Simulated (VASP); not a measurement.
# MnBiO4 (Cmcm) in VASP: single point with PBE

Aim: the single point of MnBiO4 with PBE.

Everything below comes from runs of VASP 6.6.1. Logs are shortened: lines on timing, memory, paths and dates and some standing lists are left out, and cuts for length are marked.

### Step 1. The cell of the first run

It takes space group Cmcm (No. 63, orthorhombic). The conventional cell has a = 3.779 Å, b = 14.679 Å, c = 5.447 Å, α = 90.00°, β = 90.00°, γ = 90.00°. Within 2.9 Å of O (site symmetry m) lie 1 Mn at 1.99 Å and 3 Bi at 2.23 to 2.38 Å and 7 O at 2.56 to 2.89 Å. O (site symmetry m2m) has 2 Mn at 1.89 Å within 2.5 Å. O (site symmetry 2/m) has 2 Mn at 1.84 Å within 2.4 Å. Within 2.4 Å of Mn (site symmetry m2m) lie 6 O at 1.84 to 1.99 Å. Within 2.9 Å of Bi (site symmetry m2m) lie 6 O at 2.23 to 2.38 Å.

### Step 2. Single point, PBE

Input file INCAR:

```
  ALGO = Normal
  EDIFF = 1E-6
  ENCUT = 520
  GGA = PE
  ISIF = 2
  ISMEAR = 0
  LASPH = True
  LCHARG = True
  LELF = True
  LREAL = False
  LVHAR = True
  LWAVE = False
  NBANDS = 64
  NELM = 100
  PREC = Accurate
  SIGMA = 0.017
```

Input file KPOINTS:

```
k-points
0
Gamma
  5 5 4
```

Input file POSCAR:

```
MnBiO4
1.0
    3.7785120000      0.0000000000      0.0000000000
    1.8892564900     -7.3395062800      0.0000000000
    0.0000000000      0.0000000000     -5.4468056000
O Mn Bi
8 2 2
Direct
    0.1880000000      0.6240000000      0.5150000000
    0.8120000000      0.3760000000      0.0150000000
    0.8120000000      0.3760000000      0.4850000000
    0.1880000000      0.6240000000      0.9850000000
    0.5910000000      0.8180000000      0.7500000000
    0.4090000000      0.1820000000      0.2500000000
    0.0000000000      0.0000000000      0.0000000000
    0.0000000000      0.0000000000      0.5000000000
    0.0839000000      0.8322000000      0.7500000000
    0.9161000000      0.1678000000      0.2500000000
    0.3120000000      0.3760000000      0.7500000000
    0.6880000000      0.6240000000      0.2500000000
```

Potentials or basis: VASP PAW PBE potentials, release 64 (O, Mn_pv, Bi_d).

Launch:

```bash
cat potpaw_PBE.64/O/POTCAR potpaw_PBE.64/Mn_pv/POTCAR potpaw_PBE.64/Bi_d/POTCAR > POTCAR
mpirun -np 1 vasp_std > vasp.out
```

OUTCAR:

```text
EDIFF = 1E-6
   ENCUT = 520
   GGA = PE
   ISIF = 2
   ISMEAR = 0
   LASPH = True
   LREAL = False
   NELM = 100
   PREC = Accurate

 ion  position               nearest neighbor table
   1  0.188  0.624  0.515-   9 1.99  11 2.23  12 2.38  12 2.38
   2  0.812  0.376  0.015-  10 1.99  12 2.23  11 2.38  11 2.38
   3  0.812  0.376  0.485-  10 1.99  12 2.23  11 2.38  11 2.38
   4  0.188  0.624  0.985-   9 1.99  11 2.23  12 2.38  12 2.38
   5  0.591  0.818  0.750-   9 1.89   9 1.89
   6  0.409  0.182  0.250-  10 1.89  10 1.89
   7  0.000  0.000  0.000-   9 1.84  10 1.84
   8  0.000  0.000  0.500-   9 1.84  10 1.84
   9  0.084  0.832  0.750-   7 1.84   8 1.84   5 1.89   5 1.89   4 1.99   1 1.99  11 3.35
  10  0.916  0.168  0.250-   7 1.84   8 1.84   6 1.89   6 1.89   2 1.99   3 1.99  12 3.35
  11  0.312  0.376  0.750-   1 2.23   4 2.23   3 2.38   2 2.38   2 2.38   3 2.38   9 3.35  12 3.78
                            12 3.78  12 3.78  12 3.78
  12  0.688  0.624  0.250-   2 2.23   3 2.23   1 2.38   4 2.38   1 2.38   4 2.38  10 3.35  11 3.78
                            11 3.78  11 3.78  11 3.78

  LATTYP: Found a base centered orthorhombic cell.
 ALAT       =     3.7785120000
 B/A-ratio  =     3.8848659366
 C/A-ratio  =     1.4415213184

  Lattice vectors:

 A1 = (   1.8892555100,   7.3395062800,   0.0000000000)
 A2 = (   1.8892564900,  -7.3395062800,   0.0000000000)
 A3 = (   0.0000000000,   0.0000000000,  -5.4468056000)

Analysis of symmetry for initial positions (statically):
=====================================================================
 Subroutine PRICEL returns:
 Original cell was already a primitive cell.

 Routine SETGRP: Setting up the symmetry group for a
 base centered orthorhombic supercell.

 Subroutine GETGRP returns: Found  8 space group operations
 (whereof  4 operations were pure point group operations)
 out of a pool of  8 trial point group operations.

The static configuration has the point symmetry C_2h.
 The point group associated with its full space group is D_2h.

Analysis of symmetry for dynamics (positions and initial velocities):
=====================================================================
 Subroutine PRICEL returns:
 Original cell was already a primitive cell.

 Routine SETGRP: Setting up the symmetry group for a
 base centered orthorhombic supercell.

 Subroutine GETGRP returns: Found  8 space group operations
 (whereof  4 operations were pure point group operations)
 out of a pool of  8 trial point group operations.

The dynamic configuration has the point symmetry C_2h.
 The point group associated with its full space group is D_2h.

 Subroutine INISYM returns: Found  8 space group operations
 (whereof  4 operations are pure point group operations),
 and found     1 'primitive' translations

----------------------------------------------------------------------------------------

                                     Primitive cell

  volume of cell :     151.0531

  direct lattice vectors                    reciprocal lattice vectors
     3.778512000  0.000000000  0.000000000     0.264654446  0.068124491  0.000000000
     1.889256490 -7.339506280  0.000000000     0.000000000 -0.136248947  0.000000000
     0.000000000  0.000000000 -5.446805600     0.000000000  0.000000000 -0.183593848

  length of vectors
     3.778512000  7.578762598  5.446805600     0.273281763  0.136248947  0.183593848

  position of ions in fractional coordinates (direct lattice)
     0.188000000  0.624000000  0.515000000
     0.812000000  0.376000000  0.015000000
     0.812000000  0.376000000  0.485000000
     0.188000000  0.624000000  0.985000000
     0.591000000  0.818000000  0.750000000
     0.409000000  0.182000000  0.250000000
     0.000000000  0.000000000  0.000000000
     0.000000000  0.000000000  0.500000000
     0.083900000  0.832200000  0.750000000
     0.916100000  0.167800000  0.250000000
     0.312000000  0.376000000  0.750000000
     0.688000000  0.624000000  0.250000000

  ion indices of the primitive-cell ions
   primitive index   ion index
                 1           1
                 2           2
                 3           3
                 4           4
                 5           5
                 6           6
                 7           7
                 8           8
                 9           9
                10          10
                11          11
                12          12

----------------------------------------------------------------------------------------

 KPOINTS: k-points

Automatic generation of k-mesh.
 Grid dimensions read from file:
 generate k-points for:    5    5    4

 Generating k-lattice:

  Cartesian coordinates                     Fractional coordinates (reciprocal lattice)
     0.052930889  0.013624898  0.000000000     0.200000000 -0.000000000  0.000000000
     0.000000000 -0.027249789  0.000000000     0.000000000  0.200000000  0.000000000
     0.000000000  0.000000000 -0.045898462     0.000000000  0.000000000  0.250000000

  Length of vectors
     0.054656353  0.027249789  0.045898462

  Shift w.r.t. Gamma in fractional coordinates (k-lattice)
     0.000000000  0.000000000  0.000000000

 Subroutine IBZKPT returns following result:
 ===========================================

 Found     27 irreducible k-points:

 Following reciprocal coordinates:
            Coordinates               Weight
  0.000000  0.000000  0.000000      1.000000
  0.200000  0.000000  0.000000      4.000000
  0.400000 -0.000000  0.000000      4.000000
  0.000000  0.200000  0.000000      2.000000
  0.400000  0.200000  0.000000      2.000000
 -0.400000  0.200000  0.000000      4.000000
[... 16 lines left out ...]
  0.400000  0.200000  0.500000      2.000000
 -0.400000  0.200000  0.500000      4.000000
 [... further k-points ...]
   k-points           NKPTS =     27   k-points in BZ     NKDIM =     27   number of bands    NBANDS=     64
   number of dos      NEDOS =    301   number of ions     NIONS =     12
   total plane-waves  NPLWV =  65856
   dimension x,y,z NGX =    28 NGY =   56 NGZ =   42
   dimension x,y,z NGXF=    56 NGYF=  112 NGZF=   84
   ions per type =               8   2   2
   NGX,Y,Z   is equivalent  to a cutoff of  12.32, 12.28, 12.82 a.u.
   NGXF,Y,Z  is equivalent  to a cutoff of  24.64, 24.57, 25.64 a.u.
 SYSTEM =  unknown system
   PREC   = accura    normal or accurate (medium, high low for compatibility)
   ISTART =      0    job   : 0-new  1-cont  2-samecut
   ICHARG =      2    charge: 1-file 2-atom 10-const
   ISPIN  =      1    spin polarized calculation?
   LNONCOLLINEAR =      F non collinear calculations
   LSORBIT =      F    spin-orbit coupling
   LASPH  =      T    aspherical Exc in radial PAW
   ENCUT  =  520.0 eV  38.22 Ry    6.18 a.u.   7.03 14.09 10.13*2*pi/ulx,y,z
   NELM   =    100;   NELMIN=  2; NELMDL= -5     # of ELM steps
   EDIFF  = 0.1E-05   stopping-criterion for ELM
   LREAL  =      F    real-space projection
   EDIFFG = 0.1E-04   stopping-criterion for IOM
   NSW    =      0    number of steps for IOM
   IBRION =     -1    ionic relax: 0-MD 1-quasi-New 2-CG
   NFREE  =      0    steps in history (QN), initial steepest desc. (CG)
   ISIF   =      2    stress and relaxation
   ISYM   =      2    0-nonsym 1-usesym 2-fastsym
   POTIM  = 0.5000    time-step for ionic-motion
   TEBEG  =    0.0;   TEEND  =   0.0 temperature during run
   PSTRESS=    0.0 pullay stress
   NELECT =     104.0000    total number of electrons
   NUPDOWN=      -1.0000    fix difference up-down
   EMIN   =  10.00;   EMAX   =-10.00  energy-range for DOS
   EFERMI =   0.00;   METHOD = LEGACY
   ISMEAR =     0;   SIGMA  =   0.02  broadening in eV -4-tet -1-fermi 0-gaus
   EFERMI_NEDOS =   21; number of points for ismear=-14 and -15
   IALGO  =     38    algorithm
   IMIX   =      4    mixing-type and parameters
     AMIX     =   0.40;   BMIX     =  1.00
     AMIX_MAG =   1.60;   BMIX_MAG =  1.00
  volume/ion in A,a.u.               =      12.59        84.95
  Fermi-wavevector in a.u.,A,eV,Ry     =   1.445582  2.731754 28.432199  2.089708
  Thomas-Fermi vector in A             =   2.563748
   LORBIT       =      0    0 simple, 1 ext, 2 COOP (PROOUT), +10 PAW based schemes
   GGA     = PE    functional components
   LHFCALC =     F    Hartree Fock is set to
   AEXX    =    0.0000 exact exchange contribution
   IVDW    =     0    specifies the selected vdW correction
   LEPSILON=     F    determine dielectric tensor
   LRPA    =     F    only Hartree local field effects (RPA)
 non-spin polarized calculation
 Gauss-broadening in eV      SIGMA  =   0.02
  energy-cutoff  :      520.00
  volume of cell :      151.05
 maximum number of plane-waves:      4102
   NGX = 15   NGY = 29   NGZ = 21

 number of electron     103.9999980 magnetization

 Free energy of the ion-electron system (eV)
  ---------------------------------------------------
  ext. energy  EPLUGINS =         0.00000000
  ---------------------------------------------------
  free energy    TOTEN  =       -79.75793802 eV

  energy without entropy =      -79.75748978  energy(sigma->0) =      -79.75771390

 E-fermi :   5.0926     XC(G=0): -10.8744

 val. band max:        5.0897878164   @ k =  -0.2000   0.4000   0.0000
 cond. band min:       5.1128123766   @ k =   0.0000   0.4000   0.5000
 fundamental gap:      0.0230245603
 Fermi energy:         5.0926460501

 k-point     1 :       0.0000    0.0000    0.0000
  band No.  band energies     occupation
      1     -44.4939      2.00000
      2     -44.4932      2.00000
      3     -44.4223      2.00000
      4     -44.4170      2.00000
      5     -44.4159      2.00000
      6     -44.4116      2.00000
[... 56 lines left out ...]
     63      10.0736      0.00000
     64      10.1358      0.00000

 k-point     2 :       0.2000    0.0000    0.0000
  band No.  band energies     occupation
      1     -44.4962      2.00000
      2     -44.4956      2.00000
      3     -44.4222      2.00000
      4     -44.4169      2.00000
      5     -44.4157      2.00000
      6     -44.4115      2.00000
[... 56 lines left out ...]
     63      10.5410      0.00000
     64      10.5971      0.00000

 k-point     3 :       0.4000   -0.0000    0.0000
  band No.  band energies     occupation
      1     -44.4999      2.00000
      2     -44.4993      2.00000
      3     -44.4220      2.00000
      4     -44.4167      2.00000
      5     -44.4155      2.00000
      6     -44.4113      2.00000
[... 1396 lines left out ...]
     63      10.8402      0.00000
     64      10.8402      0.00000

 k-point    24 :      -0.4000    0.2000    0.5000
  band No.  band energies     occupation
      1     -44.4996      2.00000
      2     -44.4996      2.00000
      3     -44.4204      2.00000
      4     -44.4204      2.00000
      5     -44.4124      2.00000
      6     -44.4124      2.00000
[... 56 lines left out ...]
     63      10.8371      0.00000
     64      10.8371      0.00000

 [... further k-points ...]
[... 5 lines left out ...]
  --------------------------------------------------------------------------------------
  -------------------------------------------------------------------------------------
  Total       -2.9066625     -6.3622615     -4.6121074      0.0000004      0.0000000      0.0000000
  in kB      -30.8301522    -67.4827191    -48.9193262      0.0000045      0.0000000      0.0000000
  external PRESSURE =     -49.0773992 kB  Pullay stress =       0.0000000 kB

 VOLUME and BASIS-vectors are now :
 -----------------------------------------------------------------------------
  energy-cutoff  :      520.00
  volume of cell :      151.05
      direct lattice vectors                 reciprocal lattice vectors
     3.778512000  0.000000000  0.000000000     0.264654446  0.068124491  0.000000000
     1.889256490 -7.339506280  0.000000000     0.000000000 -0.136248947  0.000000000
     0.000000000  0.000000000 -5.446805600     0.000000000  0.000000000 -0.183593848

 POSITION                                       TOTAL-FORCE (eV/Angst)
 -----------------------------------------------------------------------------------
      1.88926     -4.57985     -2.80510         0.000000     -1.048137     -0.566439
      3.77851     -2.75965     -0.08170        -0.000000      1.048137     -0.566439
      3.77851     -2.75965     -2.64170        -0.000000      1.048137      0.566439
      1.88926     -4.57985     -5.36510         0.000000     -1.048137      0.566439
      3.77851     -6.00372     -4.08510        -0.000000      0.213251     -0.000000
      1.88926     -1.33579     -1.36170         0.000000     -0.213251     -0.000000
      0.00000      0.00000      0.00000         0.000000     -0.000000     -0.000000
      0.00000      0.00000     -2.72340         0.000000     -0.000000     -0.000000
      1.88926     -6.10794     -4.08510         0.000000     -1.589965     -0.000000
      3.77851     -1.23157     -1.36170        -0.000000      1.589965      0.000000
      1.88926     -2.75965     -4.08510        -0.000000      0.957807      0.000000
      3.77851     -4.57985     -1.36170         0.000000     -0.957807     -0.000000
 -----------------------------------------------------------------------------------
    total drift:                                0.000000      0.000000      0.000000

  FREE ENERGIE OF THE ION-ELECTRON SYSTEM (eV)
  ---------------------------------------------------
  free  energy   TOTEN  =       -79.7579380177 eV

  energy  without entropy=      -79.7574897841  energy(sigma->0) =      -79.75771390
```

Run time: 7.1 min. Hardware: 1 thread of Intel Xeon 8481C, shared host; peak memory 0.37 GiB.

Results:

```
Free energy            : -79.7579 eV
Pressure               : -4.9 GPa
Largest force          : 1.590 eV/Å
Band gap on the k mesh : zero (bands 52 and 53 overlap by 1.31 eV)
```

Forces in eV/Å, atoms in the order of the input:
```
O    0.000 -1.048 -0.566
O    0.000  1.048 -0.566
O    0.000  1.048  0.566
O    0.000 -1.048  0.566
O    0.000  0.213  0.000
O    0.000 -0.213  0.000
O    0.000  0.000  0.000
O    0.000  0.000  0.000
Mn   0.000 -1.590  0.000
Mn   0.000  1.590  0.000
Bi   0.000  0.958  0.000
Bi   0.000 -0.958  0.000
```

Stress tensor (GPa, compression positive):
```
-3.08  0.00  0.00
 0.00 -6.75  0.00
 0.00  0.00 -4.89
```

Caveat: the cell stands under tension; spin-orbit coupling is left out, which moves the levels of the heavy elements; the run has no spin polarisation; semilocal functionals often make such compounds metallic where correlation or magnetic order opens a gap, which also shifts bond lengths; forces of over 1 eV/Å act on the atoms, so gaps and moduli don't describe the material at rest.

The gap in the log of VASP goes by the Fermi energy; the results here count the filled bands.